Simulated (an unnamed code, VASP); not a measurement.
**One calculation of AlB2N3, two programs**

```xyz
12
Lattice="0.0004 4.6835 0.0760 4.0362 -2.3418 -0.0847 0.0760 -0.1079 -6.9090" Properties=species:S:1:pos:R:3 pbc="T T T"
Al    0.0883    0.8093   -5.9017
Al   -0.0119    3.7662   -0.9314
B     2.7569    0.7201   -5.4684
B     1.4679    3.0619   -5.4154
B     2.6447   -0.8282   -1.5023
B     1.3557    1.5136   -1.4493
N     2.4823    0.6118   -1.5562
N    -0.0137    0.9645   -1.0693
N     1.5162    2.9536   -1.5109
N     2.5964   -0.7199   -5.4068
N     0.0901    3.6111   -5.7637
N     1.6304    1.6220   -5.3613
```

Change from the starting cell: cell x1, atoms moved at random (sigma 0.05 Å) and cell strained at random (1.5 %), then relaxed without symmetry.

Alike in both runs: functional PBE; k mesh 3 × 3 × 2; occupations gaussian, width 0.1 eV; no spin polarisation.

The unnamed code relaxed the structure, and its values are those at the end. VASP's run is a single point on that final structure, the one shown.

```csv
,VASP,unnamed code
version,VASP 6.6.1,unnamed code
potentials or method,"VASP PAW PBE potentials, release 64 (Al, B, N)","scalar-relativistic, plane waves, PAW"
plane-wave cutoff (eV),520,420
valence electrons in the cell,48,48
```

|  | VASP | unnamed code | unnamed code less VASP |
| --- | --- | --- | --- |
| gap on the k mesh at the Fermi level (eV) | 3.73 | 3.74 | +0.006 |
| least direct gap on the mesh (eV) | 3.73 | 3.74 | +0.006 |
| pressure (GPa) | -0.1 | 0.0 | +0.06 |
| rms of the force components (eV/Å) | 0.009 | 0.005 | -0.0035 |

The functional is the same, so the differences come from potentials, cutoffs and numerics.

The k mesh is coarse, so the values compare programs but aren't converged.

Cost of the runs:

|  | unnamed code | VASP |
| --- | --- | --- |
| wall time | 117 s | not given |
| run on | 1 thread | 1 core |
| processor | Arm Neoverse V1 | Intel Xeon 6975P-C (Granite Rapids) |
| launch command | `dft run input.yaml --threads 1 --pin off --max-ram 2560MiB --backend cpu --events-out ev --progress --plain --runs-dir out` | `mpirun -np 1 vasp_std > vasp.out` |

Each run was timed once on a host shared with other jobs, which can slow it. The unnamed code's time covers its whole relaxation, of 19 steps. The unnamed code was a development build. These times show the scale of the cost.
